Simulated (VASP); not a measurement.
# SnO2 in VASP: further runs, part 2 of 2

VASP 6.6.1.

### 3 Single point, PBE

Input file INCAR:

```
SYSTEM = SnO2
PREC = Accurate ; ENCUT = 520
EDIFF = 1E-6 ; ISMEAR = 0
SIGMA = 0.01 ; LREAL = .False.
LASPH = .True. ; NELM = 80
ALGO = Normal ; ISIF = 2
LWAVE = .False. ; LCHARG = .False.
LDIPOL = .True. ; IDIPOL = 3
DIPOL = 0.5 0.5 0.312 ; GGA = PE
NBANDS = 20
```

Input file KPOINTS:

```
Automatic mesh
0
Gamma
  9 9 1
  0 0 0
```

Input file POSCAR:

```
SnO2
1.0
    3.0620983143      0.0000000000      0.0000000000
   -1.5310491572      2.6518549290      0.0000000000
    0.0000000000      0.0000000000     28.8864204808
Sn O
1 2
Direct
    0.3333333333      0.6666666667      0.3115650832
    0.6666666667      0.3333333333      0.3533667837
    0.6666666667      0.3333333333      0.2697633827
```

Potentials or basis: VASP PAW PBE potentials, release 64 (Sn_d, O).

Launch:

```console
> cat potpaw_PBE.64/Sn_d/POTCAR potpaw_PBE.64/O/POTCAR > POTCAR
> mpirun -np 1 vasp_std > vasp.out
```

OUTCAR:

```text
SYSTEM = SnO2
   PREC = Accurate
   ENCUT = 520
   EDIFF = 1E-6
   ISMEAR = 0
   LREAL = .False.
   LASPH = .True.
   NELM = 80
   ISIF = 2
   GGA = PE

 ion  position               nearest neighbor table
   1  0.333  0.667  0.312-   2 2.14   3 2.14   2 2.14   3 2.14   2 2.14   3 2.14
   2  0.667  0.333  0.353-   1 2.14   1 2.14   1 2.14
   3  0.667  0.333  0.270-   1 2.14   1 2.14   1 2.14

  LATTYP: Found a hexagonal cell.
 ALAT       =     3.0620983143
 C/A-ratio  =     9.4335378932

  Lattice vectors:

[... 463 lines left out ...]
  --------------------------------------------------------------------------------------
  -------------------------------------------------------------------------------------
  Total        1.8227679      1.8227679      1.6820129     -0.0000000      0.0000000      0.0000000
  in kB       12.4502862     12.4502862     11.4888690     -0.0000000      0.0000000      0.0000000
  external PRESSURE =      12.1298138 kB  Pullay stress =       0.0000000 kB

 VOLUME and BASIS-vectors are now :
 -----------------------------------------------------------------------------
  energy-cutoff  :      520.00
  volume of cell :      234.56
      direct lattice vectors                 reciprocal lattice vectors
     3.062098314  0.000000000  0.000000000     0.326573446  0.188547267  0.000000000
    -1.531049157  2.651854929  0.000000000     0.000000000  0.377094534  0.000000000
     0.000000000  0.000000000 28.886420481     0.000000000  0.000000000  0.034618343

 POSITION                                       TOTAL-FORCE (eV/Angst)
 -----------------------------------------------------------------------------------
     -0.00000      1.76790      9.00000         0.000000     -0.000000      0.000000
      1.53105      0.88395     10.20750        -0.000000      0.000000      0.719807
      1.53105      0.88395      7.79250         0.000000      0.000000     -0.719807
 -----------------------------------------------------------------------------------
    total drift:                               -0.000001      0.000000     -0.000046

  FREE ENERGIE OF THE ION-ELECTRON SYSTEM (eV)
  ---------------------------------------------------
  free  energy   TOTEN  =       -16.6840679975 eV

  energy  without entropy=      -16.6840679975  energy(sigma->0) =      -16.68406800

 vacuum level on the upper side and lower side of the slab         2.100         2.100
```

stdout:

```text
POSCAR found type information on POSCAR SnO
 POSCAR found :  2 types and       3 ions
 scaLAPACK will be used
 LDA part: xc-table for (Slater+PW92), standard interpolation
 POSCAR, INCAR and KPOINTS ok, starting setup
 FFT: planning ... GRIDC
 FFT: planning ... GRID_SOFT
 FFT: planning ... GRID
 WAVECAR not read
 entering main loop
```

Run time: 54 s. Hardware: 1 thread of Intel Xeon 6975P-C (Granite Rapids), shared host; peak memory 0.34 GiB.

Results:

| Property | Result |
| --- | --- |
| Free energy | -16.6841 eV |
| Largest force | 0.720 eV/Å |
| Band gap on the k mesh | 0.64 eV (least direct gap 1.36 eV) |

Forces in eV/Å, atoms in the order of the input:
```
Sn   0.000  0.000  0.000
O    0.000  0.000  0.720
O    0.000  0.000 -0.720
```

Caveat: spin-orbit coupling is left out, which moves the levels of the heavy elements.

### 4 Single point, r2SCAN

POSCAR is that of step 3.

Input file INCAR.step1:

```
PREC = Accurate ; ENCUT = 520
ISMEAR = 0 ; SIGMA = 0.01
LREAL = F ; LASPH = T
NELM = 100 ; LDIPOL = T
IDIPOL = 3 ; DIPOL = 0.5 0.5 0.312
NBANDS = 20 ; GGA = PE
ALGO = Normal ; EDIFF = 1E-4
LWAVE = T ; LCHARG = F
```

Input file INCAR.step2:

```
PREC = Accurate ; ENCUT = 520
EDIFF = 1E-6 ; ISMEAR = 0
SIGMA = 0.01 ; LREAL = F
LASPH = T ; NELM = 100
ALGO = Normal ; ISIF = 2
LWAVE = F ; LCHARG = T
LDIPOL = T ; IDIPOL = 3
DIPOL = 0.5 0.5 0.312 ; METAGGA = R2SCAN
LMIXTAU = T ; LELF = T
LVHAR = T ; LVACPOTAV = T
NBANDS = 20 ; ISTART = 1
```

Input file KPOINTS:

```
regular mesh
0
Gamma
  9 9 1
```

Launch:

```console
> cat potpaw_PBE.64/Sn_d/POTCAR potpaw_PBE.64/O/POTCAR > POTCAR
> cp INCAR.step1 INCAR
> mpirun -np 1 vasp_std > vasp.out
> cp INCAR.step2 INCAR
> mpirun -np 1 vasp_std > vasp.out
```

It took 3 min on 1 thread of Intel Xeon 6975P-C (Granite Rapids), shared host; peak memory 0.39 GiB.

Results (log left out):

- Free energy: -39.9108 eV
- Largest force: 0.113 eV/Å
- Band gap on the k mesh: 1.02 eV (least direct gap 1.75 eV)
- Ionisation potential of the upper face: 8.86 eV

Forces in eV/Å, atoms in the order of the input:
```
Sn   0.000  0.000  0.000
O    0.000  0.000  0.113
O    0.000  0.000 -0.113
```

Levels at points of the mesh, in eV from the valence-band top:
| k point | band 11 | band 12 | band 13 | band 14 | band 15 | band 16 |
| --- | --- | --- | --- | --- | --- | --- |
| (0.00, 0.00, 0.00) | -0.89 | -0.89 | -0.73 | 1.02 | 6.65 | 8.83 |

Caveat: the PAW data sets were made with another functional, which shifts forces and pressure a little; spin-orbit coupling is left out, which moves the levels of the heavy elements.

### 5 Single point, r2SCAN

POSCAR is that of step 4.

Input file INCAR.step1:

```
SYSTEM = SnO2
PREC = Accurate
ENCUT = 520
ISMEAR = 0
SIGMA = 0.01
LREAL = .False.
LASPH = .True.
NELM = 60
LDIPOL = .True.
IDIPOL = 3
DIPOL = 0.5 0.5 0.312
NBANDS = 20
GGA = PE
ALGO = Normal
EDIFF = 1E-4
LWAVE = .True.
LCHARG = .False.
```

Input file INCAR.step2:

```
SYSTEM = SnO2
PREC = Accurate
ENCUT = 520
EDIFF = 1E-6
ISMEAR = 0
SIGMA = 0.01
LREAL = .False.
LASPH = .True.
NELM = 60
ALGO = Normal
ISIF = 2
LWAVE = .False.
LCHARG = .False.
LDIPOL = .True.
IDIPOL = 3
DIPOL = 0.5 0.5 0.312
METAGGA = R2SCAN
LMIXTAU = .True.
NBANDS = 20
ISTART = 1
```

Input file KPOINTS:

```
regular mesh
0
Gamma
  9 9 1
  0 0 0
```

Launch:

```console
> cat potpaw_PBE.64/Sn_d/POTCAR potpaw_PBE.64/O/POTCAR > POTCAR
> cp INCAR.step1 INCAR
> mpirun -np 1 vasp_std > vasp.out
> cp INCAR.step2 INCAR
> mpirun -np 1 vasp_std > vasp.out
```

It took 2.7 min on 1 thread of Intel Xeon 6975P-C (Granite Rapids), shared host; peak memory 0.39 GiB.

Results (log left out):

```yaml
Free_energy: -39.9108 eV
Largest_force: 0.113 eV/Å
Band_gap_on_the_k_mesh: 1.02 eV (least direct gap 1.75 eV)
```

Forces on the atoms (eV/Å):
```
Sn   0.000  0.000  0.000
O    0.000  0.000  0.113
O    0.000  0.000 -0.113
```

Levels at points of the mesh, in eV from the valence-band top:
```
           k point  band 10  band 11  band 12  band 13  band 14  band 15  band 16  band 17
(0.00, 0.00, 0.00)    -1.49    -0.89    -0.89    -0.73     1.02     6.65     8.83     9.00
```

Caveat: the PAW data sets were made with another functional, which shifts forces and pressure a little; spin-orbit coupling is left out, which moves the levels of the heavy elements.

### 6 Single point, PBE, non-collinear spin, zero start, spin-orbit coupling

Input file INCAR:

```
ALGO = Normal
DIPOL = 0.5 0.5 0.312
EDIFF = 1E-6
ENCUT = 520
GGA = PE
GGA_COMPAT = F
IDIPOL = 3
ISIF = 2
ISMEAR = 0
LASPH = T
LCHARG = F
LDIPOL = T
LNONCOLLINEAR = T
LORBIT = 11
LORBMOM = T
LREAL = F
LSORBIT = T
LWAVE = F
MAGMOM = 0 0 0 0 0 0 0 0 0
NBANDS = 39
NELM = 150
PREC = Accurate
SIGMA = 0.01
```

Input file KPOINTS:

```
k-points
0
Gamma
  9 9 1
```

POSCAR is that of step 5.

Potentials or basis: VASP PAW PBE potentials, release 64 (Sn_d, O).

Launch:

```console
> cat potpaw_PBE.64/Sn_d/POTCAR potpaw_PBE.64/O/POTCAR > POTCAR
> mpirun -np 1 vasp_ncl > vasp.out
```

Wall time 6.9 min (1 thread of Intel Xeon 6975P-C (Granite Rapids), shared host); peak memory 1 GiB.

Results (log left out):

```
Free energy                                           : -16.7235 eV
Largest force                                         : 0.720 eV/Å
Net moment                                            : 0.00 μB per cell
Valence electrons inside the program's atomic spheres : Sn 12.31; O 4.96
```

Forces on the atoms (eV/Å):
```
Sn   0.000  0.000  0.000
O    0.000  0.000  0.720
O    0.000  0.000 -0.720
```

Moments on the atoms (μB; x, y, z):
```
Sn  0.00 0.00 0.00
O   0.00 0.00 0.00
O   0.00 0.00 0.00
```

### 7 Summary

```tsv
level	spin	gap on the mesh (eV)	largest force (eV/Å)
PBE	off	0.64	0.72
r2SCAN	off	1.02	0.11
PBE	non-collinear, zero start, SOC	-	0.72
```

Alike in all rows: task single point; potentials or basis VASP PAW PBE potentials, release 64 (Sn_d, O); cell as given; k mesh 9 × 9 × 1; cutoff (eV) 520; smearing gaussian 0.01 eV.

Caveats: spin-orbit coupling is left out, which moves the levels of the heavy elements (at least some runs); the PAW data sets were made with another functional, which shifts forces and pressure a little (at least some runs).

Total energies depend on the potentials used, so only differences within one code and one set of settings carry meaning.
